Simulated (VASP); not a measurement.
The system is Ta2PtN4.

```xyz
7
Lattice="5.2352 0.0000 0.0000 0.0000 5.2352 0.0000 0.0000 0.0000 2.7365" Properties=species:S:1:pos:R:3 pbc="T T T"
Ta    2.6176    0.0000    1.3682
Ta    0.0000    2.6176    1.3682
Pt    0.0000    0.0000    0.0000
N     1.3911    3.8441    0.0000
N     1.3911    1.3911    0.0000
N     3.8441    3.8441    0.0000
N     3.8441    1.3911    0.0000
```

```yaml
Program: VASP 6.6.1
Task: relaxation of cell and atoms
Functional: r2SCAN
Dispersion: rVV10
Potentials_or_basis: VASP PAW PBE potentials, release 64 (Ta_pv, Pt, N)
Cutoff: 600 eV
k_mesh: 4 × 4 × 8
Occupations: fermi-dirac, width 0.03 eV
Spin: no spin polarisation
```

At the start: pressure 4.4 GPa; volume 10.71 Å³/atom.

Task: How do energy, volume and symmetry change on relaxing?

Result: Over 7 steps the energy falls by 2.1 meV/atom and the volume is 10.87 Å³/atom (+1.5 %); space group P4/mmm (No. 123, to 0.1 Å) before and after.

The path:
| step | energy change (eV) | largest force (eV/Å) | pressure (GPa) | volume (Å³) |
| --- | --- | --- | --- | --- |
| 1 | 0.0000 | 0.0551 | 4.36 | 75.00 |
| 2 | 0.0498 | 0.4927 | -8.49 | 78.21 |
| 3 | -0.0134 | 0.1268 | 0.06 | 75.99 |
| 4 | -0.0147 | 0.0073 | -0.07 | 76.15 |
| 5 | -0.0147 | 0.0148 | -0.10 | 76.14 |
| 6 | -0.0149 | 0.0101 | 0.16 | 76.12 |
| 7 | -0.0150 | 0.0050 | 0.12 | 76.12 |

Final structure:
```
Ta Pt N
1.0
     5.26418    0.00000    0.00000
     0.00000    5.26418    0.00000
     0.00000    0.00000    2.74692
Ta Pt N
2 1 4
Direct
  0.50000 0.00000 0.50000
  0.00000 0.50000 0.50000
  0.00000 0.00000 0.00000
  0.26499 0.73501 0.00000
  0.26499 0.26499 0.00000
  0.73501 0.73501 0.00000
  0.73501 0.26499 0.00000
```

Caveat: the PAW data sets were made with another functional, which shifts forces and pressure a little.

The VASP run behind this (7 atoms in its input) took 28 min of wall time on one MPI rank of Intel Xeon 8259CL. Command: `mpirun -np 1 vasp_std > vasp.out`. The host was shared, so the time is rough.
